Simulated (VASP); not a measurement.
# RaTe in VASP: a series of runs

Aim: see how the results for RaTe move with the level of theory and the settings. Levels: r2SCAN, PBE. Tasks: single point.

Program: VASP 6.6.1. These are calculated values, not measurements. Logs are shortened: lines on timing, memory, paths and dates and some standing lists are left out, and cuts for length are marked.

## (1) The cell of the first run

It takes space group F-43m (No. 216, cubic). Conventional cell: a = 8.037 Å, b = 8.037 Å, c = 8.037 Å, α = 90.00°, β = 90.00°, γ = 90.00°. Ra (site symmetry -43m) has 4 Te at 3.48 Å within 4.6 Å. Te (site symmetry -43m) has 4 Ra at 3.48 Å within 4.6 Å.

## (2) Single point, r2SCAN

Contents of POSCAR:

```
RaTe
1.0
    0.0000000000      4.0183807577      4.0183807577
    4.0183807577      0.0000000000      4.0183807577
    4.0183807577      4.0183807577      0.0000000000
Ra Te
1 1
Direct
    0.0000000000      0.0000000000      0.0000000000
    0.2500000000      0.2500000000      0.2500000000
```

Contents of INCAR.step1:

```
SYSTEM = RaTe
ALGO = Normal
EDIFF = 1E-4
ENCUT = 520
GGA = PE
ISMEAR = 0
LASPH = .True.
LCHARG = .False.
LREAL = .False.
LWAVE = .True.
NBANDS = 15
NELM = 100
PREC = Accurate
SIGMA = 0.05
```

Contents of INCAR.step2:

```
SYSTEM = RaTe
ALGO = Normal
EDIFF = 1E-7
ENCUT = 520
ISIF = 2
ISMEAR = 0
ISTART = 1
LASPH = .True.
LCHARG = .False.
LMIXTAU = .True.
LREAL = .False.
LWAVE = .False.
METAGGA = R2SCAN
NBANDS = 15
NELM = 100
PREC = Accurate
SIGMA = 0.05
```

Contents of KPOINTS:

```
k-points
0
Gamma
  6 6 6
  0 0 0
```

Potentials or basis: VASP PAW PBE potentials, release 64 (Ra_sv, Te).

Run with:

```
cat potpaw_PBE.64/Ra_sv/POTCAR potpaw_PBE.64/Te/POTCAR > POTCAR
cp INCAR.step1 INCAR
mpirun -np 1 vasp_std > vasp.out
cp INCAR.step2 INCAR
mpirun -np 1 vasp_std > vasp.out
```

OUTCAR:

```text
SYSTEM = RaTe
   EDIFF = 1E-7
   ENCUT = 520
   ISIF = 2
   ISMEAR = 0
   ISTART = 1
   LASPH = .True.
   LREAL = .False.
   METAGGA = R2SCAN
   NELM = 100
   PREC = Accurate

 ion  position               nearest neighbor table
   1  0.000  0.000  0.000-   2 3.48   2 3.48   2 3.48   2 3.48
   2  0.250  0.250  0.250-   1 3.48   1 3.48   1 3.48   1 3.48

  LATTYP: Found a face centered cubic cell.
 ALAT       =     8.0367615154

  Lattice vectors:

 A1 = (   0.0000000000,   4.0183807577,   4.0183807577)
 A2 = (   4.0183807577,   0.0000000000,   4.0183807577)
 A3 = (   4.0183807577,   4.0183807577,   0.0000000000)

Analysis of symmetry for initial positions (statically):
=====================================================================
 Subroutine PRICEL returns:
 Original cell was already a primitive cell.

 Routine SETGRP: Setting up the symmetry group for a
 face centered cubic supercell.

 Subroutine GETGRP returns: Found 24 space group operations
 (whereof 24 operations were pure point group operations)
 out of a pool of 48 trial point group operations.

The static configuration has the point symmetry T_d .

Analysis of symmetry for dynamics (positions and initial velocities):
=====================================================================
 Subroutine PRICEL returns:
 Original cell was already a primitive cell.

 Routine SETGRP: Setting up the symmetry group for a
 face centered cubic supercell.

 Subroutine GETGRP returns: Found 24 space group operations
 (whereof 24 operations were pure point group operations)
 out of a pool of 48 trial point group operations.

The dynamic configuration has the point symmetry T_d .

 Subroutine INISYM returns: Found 24 space group operations
 (whereof 24 operations are pure point group operations),
 and found     1 'primitive' translations

----------------------------------------------------------------------------------------

                                     Primitive cell

  volume of cell :     129.7727

  direct lattice vectors                    reciprocal lattice vectors
     0.000000000  4.018380758  4.018380758    -0.124428229  0.124428229  0.124428229
     4.018380758  0.000000000  4.018380758     0.124428229 -0.124428229  0.124428229
     4.018380758  4.018380758  0.000000000     0.124428229  0.124428229 -0.124428229

  length of vectors
     5.682848566  5.682848566  5.682848566     0.215516014  0.215516014  0.215516014

  position of ions in fractional coordinates (direct lattice)
     0.000000000  0.000000000  0.000000000
     0.250000000  0.250000000  0.250000000

  ion indices of the primitive-cell ions
   primitive index   ion index
                 1           1
                 2           2

----------------------------------------------------------------------------------------

 KPOINTS: k-points

Automatic generation of k-mesh.
 Grid dimensions read from file:
 generate k-points for:    6    6    6

 Generating k-lattice:

  Cartesian coordinates                     Fractional coordinates (reciprocal lattice)
    -0.020738038  0.020738038  0.020738038     0.166666667  0.000000000  0.000000000
     0.020738038 -0.020738038  0.020738038     0.000000000  0.166666667  0.000000000
     0.020738038  0.020738038 -0.020738038     0.000000000  0.000000000  0.166666667

  Length of vectors
     0.035919336  0.035919336  0.035919336

  Shift w.r.t. Gamma in fractional coordinates (k-lattice)
     0.000000000  0.000000000  0.000000000

 Subroutine IBZKPT returns following result:
 ===========================================

 Found     16 irreducible k-points:

 Following reciprocal coordinates:
            Coordinates               Weight
  0.000000  0.000000  0.000000      1.000000
  0.166667  0.000000  0.000000      8.000000
  0.333333  0.000000  0.000000      8.000000
  0.500000  0.000000  0.000000      4.000000
  0.166667  0.166667  0.000000      6.000000
  0.333333  0.166667  0.000000     24.000000
[... 8 lines left out ...]
 -0.333333  0.333333  0.166667     24.000000
 -0.333333  0.500000  0.166667     12.000000
   k-points           NKPTS =     16   k-points in BZ     NKDIM =     16   number of bands    NBANDS=     15
   number of dos      NEDOS =    301   number of ions     NIONS =      2
   total plane-waves  NPLWV =  74088
   dimension x,y,z NGX =    42 NGY =   42 NGZ =   42
   dimension x,y,z NGXF=    84 NGYF=   84 NGZF=   84
   ions per type =               1   1
   NGX,Y,Z   is equivalent  to a cutoff of  12.29, 12.29, 12.29 a.u.
   NGXF,Y,Z  is equivalent  to a cutoff of  24.57, 24.57, 24.57 a.u.
 SYSTEM =  RaTe
   PREC   = accura    normal or accurate (medium, high low for compatibility)
   ISTART =      1    job   : 0-new  1-cont  2-samecut
   ICHARG =      0    charge: 1-file 2-atom 10-const
   ISPIN  =      1    spin polarized calculation?
   LNONCOLLINEAR =      F non collinear calculations
   LSORBIT =      F    spin-orbit coupling
   LASPH  =      T    aspherical Exc in radial PAW
   ENCUT  =  520.0 eV  38.22 Ry    6.18 a.u.  10.57 10.57 10.57*2*pi/ulx,y,z
   NELM   =    100;   NELMIN=  2; NELMDL=  0     # of ELM steps
   EDIFF  = 0.1E-06   stopping-criterion for ELM
   LREAL  =      F    real-space projection
   EDIFFG = 0.1E-05   stopping-criterion for IOM
   NSW    =      0    number of steps for IOM
   IBRION =     -1    ionic relax: 0-MD 1-quasi-New 2-CG
   NFREE  =      0    steps in history (QN), initial steepest desc. (CG)
   ISIF   =      2    stress and relaxation
   ISYM   =      2    0-nonsym 1-usesym 2-fastsym
   POTIM  = 0.5000    time-step for ionic-motion
   TEBEG  =    0.0;   TEEND  =   0.0 temperature during run
   PSTRESS=    0.0 pullay stress
   NELECT =      16.0000    total number of electrons
   NUPDOWN=      -1.0000    fix difference up-down
   EMIN   =  10.00;   EMAX   =-10.00  energy-range for DOS
[... 5 lines left out ...]
     AMIX     =   0.40;   BMIX     =  1.00
     AMIX_MAG =   1.60;   BMIX_MAG =  1.00
  volume/ion in A,a.u.               =      64.89       437.87
  Fermi-wavevector in a.u.,A,eV,Ry     =   0.814805  1.539758  9.033008  0.663907
  Thomas-Fermi vector in A             =   1.924779
   LORBIT       =      0    0 simple, 1 ext, 2 COOP (PROOUT), +10 PAW based schemes
   METAGGA = R2SCAN    functional components
   LHFCALC =     F    Hartree Fock is set to
   AEXX    =    0.0000 exact exchange contribution
   IVDW    =     0    specifies the selected vdW correction
   LEPSILON=     F    determine dielectric tensor
   LRPA    =     F    only Hartree local field effects (RPA)
 non-spin polarized calculation
 Gauss-broadening in eV      SIGMA  =   0.05
  energy-cutoff  :      520.00
  volume of cell :      129.77
 maximum number of plane-waves:      3515
   NGX = 21   NGY = 21   NGZ = 21

 number of electron      16.0000000 magnetization

 Free energy of the ion-electron system (eV)
  ---------------------------------------------------
  ext. energy  EPLUGINS =         0.00000000
  ---------------------------------------------------
  free energy    TOTEN  =       -93.25391975 eV

  energy without entropy =      -93.25391975  energy(sigma->0) =      -93.25391975

 E-fermi :   0.6086     XC(G=0):  -7.0182

 val. band max:        0.3176840805   @ k =  -0.3333   0.5000   0.1667
 cond. band min:       2.7766906753   @ k =   0.0000   0.0000   0.0000
 fundamental gap:      2.4590065948
 Fermi energy:         0.6086417384

 k-point     1 :       0.0000    0.0000    0.0000
  band No.  band energies     occupation
      1     -29.3051      2.00000
      2     -10.6338      2.00000
      3     -10.6337      2.00000
      4     -10.6337      2.00000
      5      -8.7374      2.00000
      6      -0.1441      2.00000
      7      -0.1441      2.00000
      8      -0.1441      2.00000
      9       2.7767      0.00000
     10       5.2042      0.00000
     11       5.2042      0.00000
     12       6.7201      0.00000
     13       6.7201      0.00000
     14       6.7201      0.00000
     15       8.9091      0.00000

 k-point     2 :       0.1667    0.0000    0.0000
  band No.  band energies     occupation
      1     -29.3046      2.00000
      2     -10.7259      2.00000
      3     -10.6391      2.00000
      4     -10.6390      2.00000
      5      -8.6160      2.00000
      6      -0.2835      2.00000
      7      -0.0940      2.00000
      8      -0.0940      2.00000
      9       3.3140      0.00000
     10       5.0163      0.00000
     11       5.0163      0.00000
     12       6.4818      0.00000
     13       7.2399      0.00000
     14       7.2399      0.00000
     15       7.4061      0.00000

 k-point     3 :       0.3333    0.0000    0.0000
  band No.  band energies     occupation
      1     -29.3036      2.00000
      2     -10.8834      2.00000
      3     -10.6496      2.00000
      4     -10.6496      2.00000
      5      -8.4025      2.00000
      6      -0.4089      2.00000
      7       0.0018      2.00000
      8       0.0018      2.00000
      9       4.2137      0.00000
     10       5.0253      0.00000
     11       5.0253      0.00000
     12       5.6206      0.00000
     13       6.8128      0.00000
     14       6.9378      0.00000
     15       6.9378      0.00000
[... 199 lines left out ...]
 k-point    15 :      -0.3333    0.3333    0.1667
  band No.  band energies     occupation
      1     -29.3025      2.00000
      2     -10.9739      2.00000
      3     -10.7012      2.00000
      4     -10.6735      2.00000
      5      -8.1983      2.00000
      6      -0.3982      2.00000
      7      -0.0807      2.00000
      8       0.2346      2.00000
      9       3.7728      0.00000
     10       4.7048      0.00000
     11       5.4977      0.00000
     12       6.4075      0.00000
     13       6.5794      0.00000
     14       7.1975      0.00000
     15       7.9838      0.00000

 k-point    16 :      -0.3333    0.5000    0.1667
  band No.  band energies     occupation
      1     -29.3024      2.00000
      2     -10.9907      2.00000
      3     -10.6985      2.00000
      4     -10.6848      2.00000
      5      -8.1659      2.00000
      6      -0.5404      2.00000
      7       0.0449      2.00000
      8       0.3177      2.00000
      9       3.5831      0.00000
     10       4.6204      0.00000
     11       5.8957      0.00000
     12       6.1252      0.00000
     13       7.0649      0.00000
     14       7.3664      0.00000
     15       7.8519      0.00000

------------------------ aborting loop because EDIFF is reached ----------------------------------------

  FORCE on cell =-STRESS in cart. coord.  units (eV):
  Direction    XX          YY          ZZ          XY          YZ          ZX
  --------------------------------------------------------------------------------------
  -------------------------------------------------------------------------------------
  Total        0.0012677      0.0012677      0.0012677     -0.0000000      0.0000000      0.0000000
  in kB        0.0156516      0.0156516      0.0156516     -0.0000000      0.0000000      0.0000000
  external PRESSURE =       0.0156516 kB  Pullay stress =       0.0000000 kB

 VOLUME and BASIS-vectors are now :
 -----------------------------------------------------------------------------
  energy-cutoff  :      520.00
  volume of cell :      129.77
      direct lattice vectors                 reciprocal lattice vectors
     0.000000000  4.018380758  4.018380758    -0.124428229  0.124428229  0.124428229
     4.018380758  0.000000000  4.018380758     0.124428229 -0.124428229  0.124428229
     4.018380758  4.018380758  0.000000000     0.124428229  0.124428229 -0.124428229

 POSITION                                       TOTAL-FORCE (eV/Angst)
 -----------------------------------------------------------------------------------
      0.00000      0.00000      0.00000         0.000000     -0.000000     -0.000000
      2.00919      2.00919      2.00919        -0.000000      0.000000      0.000000
 -----------------------------------------------------------------------------------
    total drift:                               -0.000000     -0.000000     -0.000000

  FREE ENERGIE OF THE ION-ELECTRON SYSTEM (eV)
  ---------------------------------------------------
  free  energy   TOTEN  =       -93.2539197467 eV

  energy  without entropy=      -93.2539197467  energy(sigma->0) =      -93.25391975
```

Run time: 86 s. Hardware: 1 thread of Intel Xeon 6975P-C (Granite Rapids), shared host; peak memory 0.3 GiB.

Results:

```
Free energy            : -93.2539 eV
Pressure               : 0.0 GPa
Band gap on the k mesh : 2.46 eV (least direct gap 2.92 eV)
```

Caveat: the PAW data sets were made with another functional, which shifts forces and pressure a little; spin-orbit coupling is left out, which moves the levels of the heavy elements. A k mesh can miss the band edges.

## (3) Single point, PBE

This run uses another cell than the first one, of 68.61 Å³/atom.

Contents of INCAR:

```
ALGO = Normal ; EDIFF = 1E-6
ENCUT = 520 ; GGA = PE
ISIF = 2 ; ISMEAR = 0
LASPH = True ; LCHARG = False
LREAL = False ; LWAVE = False
NBANDS = 15 ; NELM = 100
PREC = Accurate ; SIGMA = 0.05
```

Contents of KPOINTS:

```
k-points
0
Gamma
  4 4 4
```

Contents of POSCAR:

```
RaTe
1.0
    0.0000000000      4.0938541671      4.0938541671
    4.0938541671      0.0000000000      4.0938541671
    4.0938541671      4.0938541671      0.0000000000
Ra Te
1 1
Direct
    0.0000000000      0.0000000000      0.0000000000
    0.2500000000      0.2500000000      0.2500000000
```

Potentials or basis: VASP PAW PBE potentials, release 64 (Ra_sv, Te).

Run with:

```
cat potpaw_PBE.64/Ra_sv/POTCAR potpaw_PBE.64/Te/POTCAR > POTCAR
mpirun -np 1 vasp_std > vasp.out
```

It took 18 s on 1 thread of Intel Xeon 6975P-C (Granite Rapids), shared host; peak memory 0.32 GiB.

The run converged. Its results:

- Free energy: -7.3229 eV
- Pressure: -0.8 GPa
- Band gap on the k mesh: 2.03 eV (least direct gap 2.43 eV)

Levels at points of the mesh, in eV from the valence-band top:
```
           k point  band 5  band 6  band 7  band 8  band 9  band 10  band 11  band 12
(0.00, 0.00, 0.00)   -8.71   -0.40   -0.40   -0.40    2.03     4.33     4.33     5.83
(0.50, 0.00, 0.00)   -8.40   -0.70   -0.23   -0.23    3.91     3.98     4.45     4.45
(0.50, 0.50, 0.00)   -8.29   -0.98    0.00    0.00    3.02     3.76     5.20     5.20
```

Caveat: spin-orbit coupling is left out, which moves the levels of the heavy elements.

## (4) Single point, r2SCAN (67.48 Å³/atom)

This run uses another cell than the first one, of 67.48 Å³/atom.

Contents of POSCAR:

```
RaTe
1.0
    0.0000000000      4.0712602528      4.0712602528
    4.0712602528      0.0000000000      4.0712602528
    4.0712602528      4.0712602528      0.0000000000
Ra Te
1 1
Direct
    0.0000000000      0.0000000000      0.0000000000
    0.2500000000      0.2500000000      0.2500000000
```

Contents of INCAR.step1:

```
PREC = Accurate
ENCUT = 520
ISMEAR = 0
SIGMA = 0.05
LREAL = False
LASPH = True
NELM = 100
NBANDS = 15
GGA = PE
ALGO = Normal
EDIFF = 1E-4
LWAVE = True
LCHARG = False
```

Contents of INCAR.step2:

```
PREC = Accurate
ENCUT = 520
EDIFF = 1E-6
ISMEAR = 0
SIGMA = 0.05
LREAL = False
LASPH = True
NELM = 100
ALGO = Normal
ISIF = 2
LWAVE = False
LCHARG = False
METAGGA = R2SCAN
LMIXTAU = True
NBANDS = 15
ISTART = 1
```

Contents of KPOINTS:

```
Automatic mesh
0
Gamma
  6 6 6
```

Run with:

```
cat potpaw_PBE.64/Ra_sv/POTCAR potpaw_PBE.64/Te/POTCAR > POTCAR
cp INCAR.step1 INCAR
mpirun -np 1 vasp_std > vasp.out
cp INCAR.step2 INCAR
mpirun -np 1 vasp_std > vasp.out
```

It took 97 s on 1 thread of Intel Xeon 6975P-C (Granite Rapids), shared host; peak memory 0.38 GiB.

It converged, with:

| Item | Value |
| --- | --- |
| Free energy | -93.2432 eV |
| Pressure | -0.7 GPa |
| Band gap on the k mesh | 2.42 eV (least direct gap 2.83 eV) |

Levels at points of the mesh, in eV from the valence-band top:
```csv
k point,band 5,band 6,band 7,band 8,band 9,band 10,band 11,band 12
"(0.00, 0.00, 0.00)",-8.99,-0.41,-0.41,-0.41,2.42,4.85,4.85,6.33
"(0.50, 0.00, 0.00)",-8.63,-0.70,-0.24,-0.24,4.30,4.40,4.93,4.93
"(0.50, 0.50, 0.00)",-8.52,-0.99,0.00,0.00,3.26,4.24,5.77,5.77
```

Caveat: the PAW data sets were made with another functional, which shifts forces and pressure a little; spin-orbit coupling is left out, which moves the levels of the heavy elements.

## (5) Single point, r2SCAN (atoms moved at random and the cell strained at random)

Contents of POSCAR:

```
RaTe
1.0
    0.0214170475      4.0737825041      4.0492114114
    4.0324730262      0.0351008773      4.0355275816
    4.0766715458      4.1042971939     -0.0090976422
Ra Te
1 1
Direct
    0.0064269498     -0.0012172129     -0.0089603909
    0.2435730502      0.2512172129      0.2589603909
```

Contents of INCAR.step1:

```
SYSTEM = RaTe
PREC = Accurate
ENCUT = 520
ISMEAR = 0
SIGMA = 0.05
LREAL = .False.
LASPH = .True.
NELM = 100
NBANDS = 15
GGA = PE
ALGO = Normal
EDIFF = 1E-4
LWAVE = .True.
LCHARG = .False.
```

Contents of INCAR.step2:

```
SYSTEM = RaTe
PREC = Accurate
ENCUT = 520
EDIFF = 1E-6
ISMEAR = 0
SIGMA = 0.05
LREAL = .False.
LASPH = .True.
NELM = 100
ALGO = Normal
ISIF = 2
LWAVE = .False.
LCHARG = .False.
METAGGA = R2SCAN
LMIXTAU = .True.
NBANDS = 15
ISTART = 1
```

Contents of KPOINTS:

```
regular mesh
0
Gamma
  6 6 6
  0 0 0
```

Run with:

```
cat potpaw_PBE.64/Ra_sv/POTCAR potpaw_PBE.64/Te/POTCAR > POTCAR
cp INCAR.step1 INCAR
mpirun -np 1 vasp_std > vasp.out
cp INCAR.step2 INCAR
mpirun -np 1 vasp_std > vasp.out
```

It took 7.2 min on 1 thread of Intel Xeon 6975P-C (Granite Rapids), shared host; peak memory 0.54 GiB.

Results (log left out):

```
Free energy            : -93.2390 eV
Pressure               : -0.4 GPa
Largest force          : 0.222 eV/Å
Band gap on the k mesh : 2.42 eV (least direct gap 2.83 eV)
```

Forces on the atoms (eV/Å):
```
Ra   0.214  0.040 -0.045
Te  -0.214 -0.040  0.045
```

Stress tensor (GPa, compression positive):
```
-0.44  0.02 -0.04
 0.02 -0.42 -0.43
-0.04 -0.43 -0.42
```

Levels at points of the mesh, in eV from the valence-band top:
```
           k point  band 4  band 5  band 6  band 7  band 8  band 9  band 10  band 11  band 12  band 13
(0.00, 0.00, 0.00)  -11.02   -9.02   -0.47   -0.42   -0.41    2.42     4.83     4.87     6.20     6.35
(0.50, 0.00, 0.00)  -11.04   -8.67   -0.70   -0.30   -0.27    4.36     4.42     4.86     5.07     5.91
(0.00, 0.50, 0.00)  -11.04   -8.62   -0.71   -0.27   -0.23    4.26     4.40     4.81     5.06     5.84
(0.50, 0.50, 0.00)  -11.07   -8.51   -1.02   -0.03    0.00    3.25     4.24     5.77     5.79     5.99
(0.00, 0.00, 0.50)  -11.04   -8.59   -0.75   -0.24   -0.20    4.18     4.43     4.87     4.94     5.73
(0.50, 0.00, 0.50)  -11.07   -8.51   -1.02   -0.02    0.00    3.24     4.24     5.76     5.78     6.00
(0.00, 0.50, 0.50)  -11.07   -8.52   -1.01   -0.03   -0.01    3.25     4.25     5.77     5.79     5.99
(0.50, 0.50, 0.50)  -11.04   -8.66   -0.72   -0.28   -0.26    4.36     4.41     4.83     5.08     5.89
```

Caveat: the cell differs from its parent crystal (atoms moved at random and the cell strained at random); the PAW data sets were made with another functional, which shifts forces and pressure a little; spin-orbit coupling is left out, which moves the levels of the heavy elements.

## (6) Summary

```csv
level,cell,k mesh,gap on the mesh (eV),pressure (GPa)
r2SCAN,"a = 5.683 Å, angles 60.0°, 2 atoms, atomic positions A",6 × 6 × 6,2.46,0.0
PBE,"a = 5.790 Å, angles 60.0°, 2 atoms, atomic positions A",4 × 4 × 4,2.03,-0.8
r2SCAN,"a = 5.758 Å, angles 60.0°, 2 atoms, atomic positions A",6 × 6 × 6,2.42,-0.7
r2SCAN,"a = 5.744, b = 5.705, c = 5.785 Å, angles 59.9, 59.7, 59.6°, 2 atoms, atomic positions B",6 × 6 × 6,2.42,-0.4
```

Alike in all rows: task single point; potentials or basis VASP PAW PBE potentials, release 64 (Ra_sv, Te); no spin polarisation; cutoff (eV) 520; smearing gaussian 0.05 eV.

Caveats: spin-orbit coupling is left out, which moves the levels of the heavy elements; the PAW data sets were made with another functional, which shifts forces and pressure a little (at least some runs).

Total energies depend on the potentials used, so only differences within one code and one set of settings carry meaning.
